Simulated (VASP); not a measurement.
# AcC (Pm-3m) in VASP: further runs

The runs below take AcC through single point, with PBE.

Program: VASP 6.6.1. These are calculated values, not measurements. Logs are shortened: lines on timing, memory, paths and dates and some standing lists are left out, and cuts for length are marked.

### Step 1. The cell of the first run

Symmetry: Pm-3m, No. 221, cubic system. Conventional cell: a = 3.420 Å, b = 3.420 Å, c = 3.420 Å, α = 90.00°, β = 90.00°, γ = 90.00°. Ac (site symmetry m-3m) has 8 C at 2.96 Å and 6 Ac at 3.42 Å within 3.9 Å. Within 3.9 Å of C (site symmetry m-3m) lie 8 Ac at 2.96 Å and 6 C at 3.42 Å.

### Step 2. Single point, PBE

INCAR

```
PREC = Accurate
ENCUT = 520
EDIFF = 1E-7
ISMEAR = 0
SIGMA = 0.05
LREAL = False
LASPH = True
NELM = 100
ALGO = Normal
ISIF = 2
LWAVE = False
LCHARG = False
GGA = PE
NBANDS = 14
```

KPOINTS

```
regular mesh
0
Gamma
  10 10 10
```

POSCAR

```
AcC
1.0
    3.4201467687      0.0000000000      0.0000000000
    0.0000000000      3.4201467687      0.0000000000
    0.0000000000      0.0000000000      3.4201467687
Ac C
1 1
Direct
    0.0000000000      0.0000000000      0.0000000000
    0.5000000000      0.5000000000      0.5000000000
```

Potentials or basis: VASP PAW PBE potentials, release 64 (Ac, C).

Started as:

```sh
$ cat potpaw_PBE.64/Ac/POTCAR potpaw_PBE.64/C/POTCAR > POTCAR
$ mpirun -np 1 vasp_std > vasp.out
```

OUTCAR:

```text
PREC = Accurate
   ENCUT = 520
   EDIFF = 1E-7
   ISMEAR = 0
   LREAL = False
   LASPH = True
   NELM = 100
   ISIF = 2
   GGA = PE

 ion  position               nearest neighbor table
   1  0.000  0.000  0.000-
   2  0.500  0.500  0.500-

  LATTYP: Found a simple cubic cell.
 ALAT       =     3.4201467687

  Lattice vectors:

 A1 = (   3.4201467687,   0.0000000000,   0.0000000000)
 A2 = (   0.0000000000,   3.4201467687,   0.0000000000)
 A3 = (   0.0000000000,   0.0000000000,   3.4201467687)

Analysis of symmetry for initial positions (statically):
=====================================================================
 Subroutine PRICEL returns:
 Original cell was already a primitive cell.

 Routine SETGRP: Setting up the symmetry group for a
 simple cubic supercell.

 Subroutine GETGRP returns: Found 48 space group operations
 (whereof 48 operations were pure point group operations)
 out of a pool of 48 trial point group operations.

The static configuration has the point symmetry O_h .

Analysis of symmetry for dynamics (positions and initial velocities):
=====================================================================
 Subroutine PRICEL returns:
 Original cell was already a primitive cell.

 Routine SETGRP: Setting up the symmetry group for a
 simple cubic supercell.

 Subroutine GETGRP returns: Found 48 space group operations
 (whereof 48 operations were pure point group operations)
 out of a pool of 48 trial point group operations.

The dynamic configuration has the point symmetry O_h .

 Subroutine INISYM returns: Found 48 space group operations
 (whereof 48 operations are pure point group operations),
 and found     1 'primitive' translations

----------------------------------------------------------------------------------------

                                     Primitive cell

  volume of cell :      40.0068

  direct lattice vectors                    reciprocal lattice vectors
     3.420146769  0.000000000  0.000000000     0.292385113  0.000000000  0.000000000
     0.000000000  3.420146769  0.000000000     0.000000000  0.292385113  0.000000000
     0.000000000  0.000000000  3.420146769     0.000000000  0.000000000  0.292385113

  length of vectors
     3.420146769  3.420146769  3.420146769     0.292385113  0.292385113  0.292385113

  position of ions in fractional coordinates (direct lattice)
     0.000000000  0.000000000  0.000000000
     0.500000000  0.500000000  0.500000000

  ion indices of the primitive-cell ions
   primitive index   ion index
                 1           1
                 2           2

----------------------------------------------------------------------------------------

 KPOINTS: regular mesh

Automatic generation of k-mesh.
 Grid dimensions read from file:
 generate k-points for:   10   10   10

 Generating k-lattice:

  Cartesian coordinates                     Fractional coordinates (reciprocal lattice)
     0.029238511  0.000000000  0.000000000     0.100000000  0.000000000  0.000000000
     0.000000000  0.029238511  0.000000000     0.000000000  0.100000000  0.000000000
     0.000000000  0.000000000  0.029238511     0.000000000  0.000000000  0.100000000

  Length of vectors
     0.029238511  0.029238511  0.029238511

  Shift w.r.t. Gamma in fractional coordinates (k-lattice)
     0.000000000  0.000000000  0.000000000

 Subroutine IBZKPT returns following result:
 ===========================================

 Found     56 irreducible k-points:

 Following reciprocal coordinates:
            Coordinates               Weight
  0.000000  0.000000  0.000000      1.000000
  0.100000  0.000000  0.000000      6.000000
  0.200000  0.000000  0.000000      6.000000
  0.300000  0.000000  0.000000      6.000000
  0.400000  0.000000  0.000000      6.000000
  0.500000  0.000000  0.000000      3.000000
[... 16 lines left out ...]
  0.200000  0.100000  0.100000     24.000000
  0.300000  0.100000  0.100000     24.000000
 [... further k-points ...]
   k-points           NKPTS =     56   k-points in BZ     NKDIM =     56   number of bands    NBANDS=     14
   number of dos      NEDOS =    301   number of ions     NIONS =      2
   total plane-waves  NPLWV =  21952
   dimension x,y,z NGX =    28 NGY =   28 NGZ =   28
   dimension x,y,z NGXF=    56 NGYF=   56 NGZF=   56
   ions per type =               1   1
   NGX,Y,Z   is equivalent  to a cutoff of  13.61, 13.61, 13.61 a.u.
   NGXF,Y,Z  is equivalent  to a cutoff of  27.22, 27.22, 27.22 a.u.
 SYSTEM =  unknown system
   PREC   = accura    normal or accurate (medium, high low for compatibility)
   ISTART =      0    job   : 0-new  1-cont  2-samecut
   ICHARG =      2    charge: 1-file 2-atom 10-const
   ISPIN  =      1    spin polarized calculation?
   LNONCOLLINEAR =      F non collinear calculations
   LSORBIT =      F    spin-orbit coupling
   LASPH  =      T    aspherical Exc in radial PAW
   ENCUT  =  520.0 eV  38.22 Ry    6.18 a.u.   6.36  6.36  6.36*2*pi/ulx,y,z
   NELM   =    100;   NELMIN=  2; NELMDL= -5     # of ELM steps
   EDIFF  = 0.1E-06   stopping-criterion for ELM
   LREAL  =      F    real-space projection
   EDIFFG = 0.1E-05   stopping-criterion for IOM
   NSW    =      0    number of steps for IOM
   IBRION =     -1    ionic relax: 0-MD 1-quasi-New 2-CG
   NFREE  =      0    steps in history (QN), initial steepest desc. (CG)
   ISIF   =      2    stress and relaxation
   ISYM   =      2    0-nonsym 1-usesym 2-fastsym
   POTIM  = 0.5000    time-step for ionic-motion
   TEBEG  =    0.0;   TEEND  =   0.0 temperature during run
   PSTRESS=    0.0 pullay stress
   NELECT =      15.0000    total number of electrons
   NUPDOWN=      -1.0000    fix difference up-down
   EMIN   =  10.00;   EMAX   =-10.00  energy-range for DOS
   EFERMI =   0.00;   METHOD = LEGACY
   ISMEAR =     0;   SIGMA  =   0.05  broadening in eV -4-tet -1-fermi 0-gaus
   EFERMI_NEDOS =   21; number of points for ismear=-14 and -15
   IALGO  =     38    algorithm
   IMIX   =      4    mixing-type and parameters
     AMIX     =   0.40;   BMIX     =  1.00
     AMIX_MAG =   1.60;   BMIX_MAG =  1.00
  volume/ion in A,a.u.               =      20.00       134.99
  Fermi-wavevector in a.u.,A,eV,Ry     =   1.180485  2.230793 18.960332  1.393545
  Thomas-Fermi vector in A             =   2.316777
   LORBIT       =      0    0 simple, 1 ext, 2 COOP (PROOUT), +10 PAW based schemes
   GGA     = PE    functional components
   LHFCALC =     F    Hartree Fock is set to
   AEXX    =    0.0000 exact exchange contribution
   IVDW    =     0    specifies the selected vdW correction
   LEPSILON=     F    determine dielectric tensor
   LRPA    =     F    only Hartree local field effects (RPA)
 non-spin polarized calculation
 Gauss-broadening in eV      SIGMA  =   0.05
  energy-cutoff  :      520.00
  volume of cell :       40.01
 maximum number of plane-waves:      1108
 NGX is ok and might be reduce to    28
   NGX = 13   NGY = 13   NGZ = 13

 number of electron      15.0000000 magnetization

 Free energy of the ion-electron system (eV)
  ---------------------------------------------------
  ext. energy  EPLUGINS =         0.00000000
  ---------------------------------------------------
  free energy    TOTEN  =       -11.42888135 eV

  energy without entropy =      -11.42552819  energy(sigma->0) =      -11.42720477

 E-fermi :   7.7051     XC(G=0): -11.0912

 val. band max:        7.6975892548   @ k =   0.3000   0.0000   0.0000
 cond. band min:       7.7051027653   @ k =   0.5000   0.1000   0.1000
 fundamental gap:      0.0075135105
 Fermi energy:         7.7050839722

 k-point     1 :       0.0000    0.0000    0.0000
  band No.  band energies     occupation
      1     -27.0677      2.00000
      2      -5.8693      2.00000
      3      -5.8693      2.00000
      4      -5.8693      2.00000
      5      -1.9912      2.00000
      6       7.2879      2.00000
      7       7.2879      2.00000
      8       8.4908      0.00000
      9       8.4908      0.00000
     10       8.4908      0.00000
     11      12.3554      0.00000
     12      13.2141      0.00000
     13      13.2141      0.00000
     14      13.2141      0.00000

 k-point     2 :       0.1000    0.0000    0.0000
  band No.  band energies     occupation
      1     -27.0496      2.00000
      2      -6.2396      2.00000
      3      -5.8401      2.00000
      4      -5.8401      2.00000
      5      -1.7083      2.00000
      6       7.3169      2.00000
      7       7.3638      2.00000
      8       8.3645      0.00000
      9       8.3796      0.00000
     10       8.3796      0.00000
     11      12.8856      0.00000
     12      13.0415      0.00000
     13      13.1694      0.00000
     14      13.1694      0.00000

 k-point     3 :       0.2000    0.0000    0.0000
  band No.  band energies     occupation
      1     -27.0017      2.00000
      2      -7.0284      2.00000
      3      -5.7624      2.00000
      4      -5.7624      2.00000
      5      -1.1078      2.00000
      6       6.4785      2.00000
      7       7.5821      1.99949
      8       8.0793      0.00000
      9       8.0793      0.00000
     10       9.2920      0.00000
     11      12.5766      0.00000
     12      13.1306      0.00000
     13      13.1306      0.00000
     14      13.9688      0.00000

 k-point     4 :       0.3000    0.0000    0.0000
  band No.  band energies     occupation
      1     -26.9415      2.00000
      2      -7.8090      2.00000
      3      -5.6635      2.00000
      4      -5.6635      2.00000
      5      -0.4611      2.00000
      6       5.3777      2.00000
      7       7.6976      1.16788
      8       7.6976      1.16788
      9       7.9075      0.00000
     10      10.8248      0.00000
     11      11.9600      0.00000
     12      13.2081      0.00000
     13      13.2081      0.00000
     14      14.3494      0.00000

 k-point     5 :       0.4000    0.0000    0.0000
  band No.  band energies     occupation
      1     -26.8918      2.00000
      2      -8.3501      2.00000
      3      -5.5811      2.00000
      4      -5.5811      2.00000
      5       0.0900      2.00000
      6       4.4894      2.00000
      7       7.3864      2.00000
      8       7.3864      2.00000
      9       8.2484      0.00000
     10      11.3937      0.00000
     11      12.1995      0.00000
[... 276 lines left out ...]
 k-point    22 :       0.1000    0.1000    0.1000
  band No.  band energies     occupation
      1     -27.0136      2.00000
      2      -6.3287      2.00000
      3      -6.0798      2.00000
      4      -6.0798      2.00000
      5      -1.2375      2.00000
      6       7.2850      2.00000
      7       7.5482      1.99999
      8       7.5482      1.99999
      9       8.6585      0.00000
     10       8.6585      0.00000
     11      12.8648      0.00000
     12      12.8648      0.00000
     13      13.3610      0.00000
     14      13.3651      0.00000

 k-point    23 :       0.2000    0.1000    0.1000
  band No.  band energies     occupation
      1     -26.9661      2.00000
      2      -6.9616      2.00000
      3      -6.1029      2.00000
      4      -5.9979      2.00000
      5      -0.7839      2.00000
      6       6.4269      2.00000
      7       7.4445      2.00000
      8       7.8516      0.00003
      9       8.5509      0.00000
     10       9.5212      0.00000
     11      12.6062      0.00000
     12      12.6350      0.00000
     13      13.3790      0.00000
     14      13.8712      0.00000

 k-point    24 :       0.3000    0.1000    0.1000
  band No.  band energies     occupation
      1     -26.9063      2.00000
      2      -7.7145      2.00000
      3      -5.9857      2.00000
      4      -5.8934      2.00000
      5      -0.3473      2.00000
      6       5.5631      2.00000
      7       7.1429      2.00000
      8       7.8787      0.00000
      9       8.6451      0.00000
     10      10.9115      0.00000
     11      12.3070      0.00000
     12      12.4804      0.00000
     13      13.3985      0.00000
     14      13.8456      0.00000

 [... further k-points ...]
[... 5 lines left out ...]
  --------------------------------------------------------------------------------------
  -------------------------------------------------------------------------------------
  Total        0.0091042      0.0091042      0.0091042      0.0000000      0.0000000      0.0000000
  in kB        0.3646028      0.3646028      0.3646028      0.0000000      0.0000000      0.0000000
  external PRESSURE =       0.3646028 kB  Pullay stress =       0.0000000 kB

 VOLUME and BASIS-vectors are now :
 -----------------------------------------------------------------------------
  energy-cutoff  :      520.00
  volume of cell :       40.01
      direct lattice vectors                 reciprocal lattice vectors
     3.420146769  0.000000000  0.000000000     0.292385113  0.000000000  0.000000000
     0.000000000  3.420146769  0.000000000     0.000000000  0.292385113  0.000000000
     0.000000000  0.000000000  3.420146769     0.000000000  0.000000000  0.292385113

 POSITION                                       TOTAL-FORCE (eV/Angst)
 -----------------------------------------------------------------------------------
      0.00000      0.00000      0.00000         0.000000      0.000000      0.000000
      1.71007      1.71007      1.71007         0.000000      0.000000      0.000000
 -----------------------------------------------------------------------------------
    total drift:                                0.000000      0.000000      0.000000

  FREE ENERGIE OF THE ION-ELECTRON SYSTEM (eV)
  ---------------------------------------------------
  free  energy   TOTEN  =       -11.4288813541 eV

  energy  without entropy=      -11.4255281870  energy(sigma->0) =      -11.42720477
```

Run time: 18 s. Hardware: 1 thread of Intel Xeon 6975P-C (Granite Rapids), shared host; peak memory 0.19 GiB.

Results:

```yaml
Free_energy: -11.4289 eV
Pressure: 0.0 GPa
Band_gap_on_the_k_mesh: zero (an odd number of electrons rules out a gap without spin polarisation)
```

Caveat: spin-orbit coupling is left out, which moves the levels of the heavy elements; an odd number of electrons without spin polarisation forces a metal; a magnetic or distorted state may lie lower.

(Part 1 of 2 ends here.)
